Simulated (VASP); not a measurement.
# CdF2 (Fm-3m) in VASP: single point with PBE

Aim: the single point of CdF2 with PBE.

All numbers are computed with VASP 6.6.1; they aren't measurements. Logs are shortened: lines on timing, memory, paths and dates and some standing lists are left out, and cuts for length are marked.

**1. The cell of the first run**

Symmetry: Fm-3m, No. 225, cubic system. The conventional cell has a = 5.481 Å, b = 5.481 Å, c = 5.481 Å, α = 90.00°, β = 90.00°, γ = 90.00°. Cd (site symmetry m-3m) has 8 F at 2.37 Å within 3.1 Å. Within 3.1 Å of F (site symmetry -43m) lie 4 Cd at 2.37 Å and 6 F at 2.74 Å.

**2. Single point, PBE**

Input file INCAR:

```
SYSTEM = CdF2
ALGO     = Normal         ! electronic algorithm
EDIFF    = 1E-6           ! SCF threshold, eV
ENCUT    = 600            ! plane-wave cutoff, eV
GGA      = PE             ! functional
GGA_COMPAT= .False.      
ISIF     = 2              ! what is computed and relaxed
ISMEAR   = 0              ! smearing method
LASPH    = .True.         ! aspherical terms in the spheres
LCHARG   = .True.         ! write CHGCAR
LELF     = .True.         ! ELF
LREAL    = .False.        ! projectors in reciprocal space
LVHAR    = .True.       
LWAVE    = .False.        ! write WAVECAR
NBANDS   = 20             ! bands
NELM     = 120            ! most SCF steps
PREC     = Accurate       ! precision mode
SIGMA    = 0.02           ! smearing width, eV
```

Input file KPOINTS:

```
k-points
0
Gamma
  8 8 8
  0 0 0
```

Input file POSCAR:

```
CdF2
1.0
    0.0000000000      2.7406462512      2.7406462512
    2.7406462512      0.0000000000      2.7406462512
    2.7406462512      2.7406462512      0.0000000000
Cd F
1 2
Direct
    0.0000000000      0.0000000000      0.0000000000
    0.2500000000      0.2500000000      0.2500000000
    0.7500000000      0.7500000000      0.7500000000
```

Potentials or basis: VASP PAW PBE potentials, release 64 (Cd, F).

Command:

```sh
$ cat potpaw_PBE.64/Cd/POTCAR potpaw_PBE.64/F/POTCAR > POTCAR
$ mpirun -np 1 vasp_std > vasp.out
```

OUTCAR:

```text
SYSTEM = CdF2
   EDIFF = 1E-6
   ENCUT = 600
   GGA = PE
   ISIF = 2
   ISMEAR = 0
   LASPH = .True.
   LREAL = .False.
   NELM = 120
   PREC = Accurate

 ion  position               nearest neighbor table
   1  0.000  0.000  0.000-   3 2.37   3 2.37   3 2.37   2 2.37   3 2.37   2 2.37   2 2.37   2 2.37

   2  0.250  0.250  0.250-   1 2.37   1 2.37   1 2.37   1 2.37
   3  0.750  0.750  0.750-   1 2.37   1 2.37   1 2.37   1 2.37

  LATTYP: Found a face centered cubic cell.
 ALAT       =     5.4812925024

  Lattice vectors:

 A1 = (   0.0000000000,   2.7406462512,   2.7406462512)
 A2 = (   2.7406462512,   0.0000000000,   2.7406462512)
 A3 = (   2.7406462512,   2.7406462512,   0.0000000000)

Analysis of symmetry for initial positions (statically):
=====================================================================
 Subroutine PRICEL returns:
 Original cell was already a primitive cell.

 Routine SETGRP: Setting up the symmetry group for a
 face centered cubic supercell.

 Subroutine GETGRP returns: Found 48 space group operations
 (whereof 48 operations were pure point group operations)
 out of a pool of 48 trial point group operations.

The static configuration has the point symmetry O_h .

Analysis of symmetry for dynamics (positions and initial velocities):
=====================================================================
 Subroutine PRICEL returns:
 Original cell was already a primitive cell.

 Routine SETGRP: Setting up the symmetry group for a
 face centered cubic supercell.

 Subroutine GETGRP returns: Found 48 space group operations
 (whereof 48 operations were pure point group operations)
 out of a pool of 48 trial point group operations.

The dynamic configuration has the point symmetry O_h .

 Subroutine INISYM returns: Found 48 space group operations
 (whereof 48 operations are pure point group operations),
 and found     1 'primitive' translations

----------------------------------------------------------------------------------------

                                     Primitive cell

  volume of cell :      41.1708

  direct lattice vectors                    reciprocal lattice vectors
     0.000000000  2.740646251  2.740646251    -0.182438722  0.182438722  0.182438722
     2.740646251  0.000000000  2.740646251     0.182438722 -0.182438722  0.182438722
     2.740646251  2.740646251  0.000000000     0.182438722  0.182438722 -0.182438722

  length of vectors
     3.875859098  3.875859098  3.875859098     0.315993136  0.315993136  0.315993136

  position of ions in fractional coordinates (direct lattice)
     0.000000000  0.000000000  0.000000000
     0.250000000  0.250000000  0.250000000
     0.750000000  0.750000000  0.750000000

  ion indices of the primitive-cell ions
   primitive index   ion index
                 1           1
                 2           2
                 3           3

----------------------------------------------------------------------------------------

 KPOINTS: k-points

Automatic generation of k-mesh.
 Grid dimensions read from file:
 generate k-points for:    8    8    8

 Generating k-lattice:

  Cartesian coordinates                     Fractional coordinates (reciprocal lattice)
    -0.022804840  0.022804840  0.022804840     0.125000000  0.000000000  0.000000000
     0.022804840 -0.022804840  0.022804840     0.000000000  0.125000000  0.000000000
     0.022804840  0.022804840 -0.022804840     0.000000000  0.000000000  0.125000000

  Length of vectors
     0.039499142  0.039499142  0.039499142

  Shift w.r.t. Gamma in fractional coordinates (k-lattice)
     0.000000000  0.000000000  0.000000000

 Subroutine IBZKPT returns following result:
 ===========================================

 Found     29 irreducible k-points:

 Following reciprocal coordinates:
            Coordinates               Weight
  0.000000  0.000000  0.000000      1.000000
  0.125000  0.000000  0.000000      8.000000
  0.250000  0.000000  0.000000      8.000000
  0.375000  0.000000  0.000000      8.000000
  0.500000  0.000000  0.000000      4.000000
  0.125000  0.125000  0.000000      6.000000
[... 16 lines left out ...]
  0.500000  0.250000  0.125000     48.000000
 -0.375000  0.250000  0.125000     24.000000
 [... further k-points ...]
   k-points           NKPTS =     29   k-points in BZ     NKDIM =     29   number of bands    NBANDS=     20
   number of dos      NEDOS =    301   number of ions     NIONS =      3
   total plane-waves  NPLWV =  32768
   dimension x,y,z NGX =    32 NGY =   32 NGZ =   32
   dimension x,y,z NGXF=    64 NGYF=   64 NGZF=   64
   ions per type =               1   2
   NGX,Y,Z   is equivalent  to a cutoff of  13.73, 13.73, 13.73 a.u.
   NGXF,Y,Z  is equivalent  to a cutoff of  27.45, 27.45, 27.45 a.u.
 SYSTEM =  CdF2
   PREC   = accura    normal or accurate (medium, high low for compatibility)
   ISTART =      0    job   : 0-new  1-cont  2-samecut
   ICHARG =      2    charge: 1-file 2-atom 10-const
   ISPIN  =      1    spin polarized calculation?
   LNONCOLLINEAR =      F non collinear calculations
   LSORBIT =      F    spin-orbit coupling
   LASPH  =      T    aspherical Exc in radial PAW
   ENCUT  =  600.0 eV  44.10 Ry    6.64 a.u.   7.74  7.74  7.74*2*pi/ulx,y,z
   NELM   =    120;   NELMIN=  2; NELMDL= -5     # of ELM steps
   EDIFF  = 0.1E-05   stopping-criterion for ELM
   LREAL  =      F    real-space projection
   EDIFFG = 0.1E-04   stopping-criterion for IOM
   NSW    =      0    number of steps for IOM
   IBRION =     -1    ionic relax: 0-MD 1-quasi-New 2-CG
   NFREE  =      0    steps in history (QN), initial steepest desc. (CG)
   ISIF   =      2    stress and relaxation
   ISYM   =      2    0-nonsym 1-usesym 2-fastsym
   POTIM  = 0.5000    time-step for ionic-motion
   TEBEG  =    0.0;   TEEND  =   0.0 temperature during run
   PSTRESS=    0.0 pullay stress
   NELECT =      26.0000    total number of electrons
   NUPDOWN=      -1.0000    fix difference up-down
   EMIN   =  10.00;   EMAX   =-10.00  energy-range for DOS
   EFERMI =   0.00;   METHOD = LEGACY
   ISMEAR =     0;   SIGMA  =   0.02  broadening in eV -4-tet -1-fermi 0-gaus
   EFERMI_NEDOS =   21; number of points for ismear=-14 and -15
   IALGO  =     38    algorithm
   IMIX   =      4    mixing-type and parameters
     AMIX     =   0.40;   BMIX     =  1.00
     AMIX_MAG =   1.60;   BMIX_MAG =  1.00
  volume/ion in A,a.u.               =      13.72        92.61
  Fermi-wavevector in a.u.,A,eV,Ry     =   1.404547  2.654209 26.840927  1.972752
  Thomas-Fermi vector in A             =   2.527098
   LORBIT       =      0    0 simple, 1 ext, 2 COOP (PROOUT), +10 PAW based schemes
   GGA     = PE    functional components
   LHFCALC =     F    Hartree Fock is set to
   AEXX    =    0.0000 exact exchange contribution
   IVDW    =     0    specifies the selected vdW correction
   LEPSILON=     F    determine dielectric tensor
   LRPA    =     F    only Hartree local field effects (RPA)
 non-spin polarized calculation
 Gauss-broadening in eV      SIGMA  =   0.02
  energy-cutoff  :      600.00
  volume of cell :       41.17
 maximum number of plane-waves:      1387
   NGX = 15   NGY = 15   NGZ = 15

 number of electron      25.9999991 magnetization

 Free energy of the ion-electron system (eV)
  ---------------------------------------------------
  ext. energy  EPLUGINS =         0.00000000
  ---------------------------------------------------
  free energy    TOTEN  =       -10.90849136 eV

  energy without entropy =      -10.90849136  energy(sigma->0) =      -10.90849136

 E-fermi :  -1.4806     XC(G=0): -10.1345

 val. band max:       -1.6868281624   @ k =  -0.2500   0.5000   0.2500
 cond. band min:       1.2008864787   @ k =   0.0000   0.0000   0.0000
 fundamental gap:      2.8877146411
 Fermi energy:        -1.4806478012

 k-point     1 :       0.0000    0.0000    0.0000
  band No.  band energies     occupation
      1     -22.2203      2.00000
      2     -21.2514      2.00000
      3      -7.1664      2.00000
      4      -7.1664      2.00000
      5      -7.1664      2.00000
      6      -6.1710      2.00000
[... 12 lines left out ...]
     19      17.8398      0.00000
     20      17.8398      0.00000

 k-point     2 :       0.1250    0.0000    0.0000
  band No.  band energies     occupation
      1     -22.1769      2.00000
      2     -21.2897      2.00000
      3      -7.1153      2.00000
      4      -7.1153      2.00000
      5      -7.0223      2.00000
      6      -6.1844      2.00000
[... 12 lines left out ...]
     19      17.4278      0.00000
     20      17.4278      0.00000

 k-point     3 :       0.2500    0.0000    0.0000
  band No.  band energies     occupation
      1     -22.0585      2.00000
      2     -21.3939      2.00000
      3      -6.9990      2.00000
      4      -6.9990      2.00000
      5      -6.6396      2.00000
      6      -6.1935      2.00000
[... 12 lines left out ...]
     19      16.7592      0.00000
     20      17.3500      0.00000

 k-point     4 :       0.3750    0.0000    0.0000
  band No.  band energies     occupation
      1     -21.8954      2.00000
      2     -21.5406      2.00000
      3      -6.9063      2.00000
      4      -6.9063      2.00000
      5      -6.1783      2.00000
      6      -6.1500      2.00000
[... 12 lines left out ...]
     19      16.2954      0.00000
     20      16.9408      0.00000

 k-point     5 :       0.5000    0.0000    0.0000
  band No.  band energies     occupation
      1     -21.7447      2.00000
      2     -21.6839      2.00000
      3      -6.8793      2.00000
      4      -6.8793      2.00000
      5      -6.1093      2.00000
      6      -6.1093      2.00000
[... 12 lines left out ...]
     19      16.1357      0.00000
     20      16.6273      0.00000
[... 353 lines left out ...]
      6      -6.0721      2.00000
[... 12 lines left out ...]
     19      17.2476      0.00000
     20      19.4933      0.00000

 k-point    22 :       0.3750    0.2500    0.1250
  band No.  band energies     occupation
      1     -21.9764      2.00000
      2     -21.4593      2.00000
      3      -6.8677      2.00000
      4      -6.8440      2.00000
      5      -6.4262      2.00000
      6      -6.3705      2.00000
[... 12 lines left out ...]
     19      17.4012      0.00000
     20      19.5775      0.00000

 k-point    23 :       0.5000    0.2500    0.1250
  band No.  band energies     occupation
      1     -21.8452      2.00000
      2     -21.5728      2.00000
      3      -6.7865      2.00000
      4      -6.7183      2.00000
      5      -6.3374      2.00000
      6      -6.1537      2.00000
[... 12 lines left out ...]
     19      16.8601      0.00000
     20      19.6926      0.00000

 k-point    24 :      -0.3750    0.2500    0.1250
  band No.  band energies     occupation
      1     -21.7204      2.00000
      2     -21.6899      2.00000
      3      -6.7608      2.00000
      4      -6.6858      2.00000
      5      -6.1970      2.00000
      6      -6.1875      2.00000
[... 12 lines left out ...]
     19      16.6552      0.00000
     20      20.1523      0.00000

 [... further k-points ...]

------------------------ aborting loop because EDIFF is reached ----------------------------------------

  FORCE on cell =-STRESS in cart. coord.  units (eV):
  Direction    XX          YY          ZZ          XY          YZ          ZX
  --------------------------------------------------------------------------------------
  -------------------------------------------------------------------------------------
  Total        0.0988616      0.0988616      0.0988616     -0.0000000      0.0000000      0.0000000
  in kB        3.8472396      3.8472396      3.8472396     -0.0000000      0.0000000      0.0000000
  external PRESSURE =       3.8472396 kB  Pullay stress =       0.0000000 kB

 VOLUME and BASIS-vectors are now :
 -----------------------------------------------------------------------------
  energy-cutoff  :      600.00
  volume of cell :       41.17
      direct lattice vectors                 reciprocal lattice vectors
     0.000000000  2.740646251  2.740646251    -0.182438722  0.182438722  0.182438722
     2.740646251  0.000000000  2.740646251     0.182438722 -0.182438722  0.182438722
     2.740646251  2.740646251  0.000000000     0.182438722  0.182438722 -0.182438722

 POSITION                                       TOTAL-FORCE (eV/Angst)
 -----------------------------------------------------------------------------------
      0.00000      0.00000      0.00000         0.000000     -0.000000     -0.000000
      1.37032      1.37032      1.37032        -0.000000     -0.000000     -0.000000
      4.11097      4.11097      4.11097         0.000000      0.000000      0.000000
 -----------------------------------------------------------------------------------
    total drift:                                0.000000     -0.000000      0.000000

  FREE ENERGIE OF THE ION-ELECTRON SYSTEM (eV)
  ---------------------------------------------------
  free  energy   TOTEN  =       -10.9084913554 eV

  energy  without entropy=      -10.9084913554  energy(sigma->0) =      -10.90849136
```

Run time: 19 s. Hardware: 1 thread of Intel Xeon (Emerald Rapids), shared host; peak memory 0.19 GiB.

Results:

| Quantity | Value |
| --- | --- |
| Free energy | -10.9085 eV |
| Pressure | 0.4 GPa |
| Band gap on the k mesh | 2.89 eV (least direct gap 3.45 eV) |
